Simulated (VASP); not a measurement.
Write the native input for VASP 6.6.1 that does the following.

```
Task                   : single point
Functional             : PBE
Potentials or basis    : VASP PAW PBE potentials, release 64 (Nb_sv, Sb, F)
Cutoff                 : 600 eV
k mesh                 : 3 × 3 × 2
Occupations            : gaussian, width 0.15 eV
Spin                   : no spin polarisation
Dipole correction      : no
Further INCAR settings : ALGO = Normal; EDIFF = 1e-06; NBANDS = 33
```

The structure of Nb2Sb3F lies in POSCAR:

```
Nb2Sb3F
1.0
    5.5107817427      0.0000000000      0.0000000000
    0.0000000000      5.5107817427      0.0000000000
    0.0000000000      0.0000000000      5.1627772338
Nb Sb F
2 3 1
Direct
    0.5000000000      0.5000000000      0.0000000000
    0.0000000000      0.0000000000      0.0000000000
    0.0000000000      0.5000000000      0.0000000000
    0.5000000000      0.0000000000      0.0000000000
    0.0000000000      0.0000000000      0.5000000000
    0.5000000000      0.5000000000      0.5000000000
```

The cell was generated, and may not be a known phase.

One way to write it, as run:

INCAR

```
ALGO = Normal
EDIFF = 1E-6
ENCUT = 600
GGA = PE
GGA_COMPAT = F
ISIF = 2
ISMEAR = 0
LASPH = T
LCHARG = F
LREAL = F
LWAVE = F
NBANDS = 33
NELM = 120
PREC = Accurate
SIGMA = 0.15
```

KPOINTS

```
k-points
0
Gamma
  3 3 2
```

Potentials or basis: VASP PAW PBE potentials, release 64 (Nb_sv, Sb, F).

The run is started by

```sh
$ cat potpaw_PBE.64/Nb_sv/POTCAR potpaw_PBE.64/Sb/POTCAR potpaw_PBE.64/F/POTCAR > POTCAR
$ mpirun -np 1 vasp_std > vasp.out
```

Results of the run:

* Pressure: -0.4 GPa
* Band gap on the k mesh: zero (bands 24 and 25 overlap by 0.15 eV)

Caveat: the k points lie up to 0.61 Å⁻¹ apart; spin-orbit coupling is left out, which moves the levels of the heavy elements.

Run time: 69 s on 1 thread of Intel Xeon 8481C (shared host), peak memory 0.31 GiB.
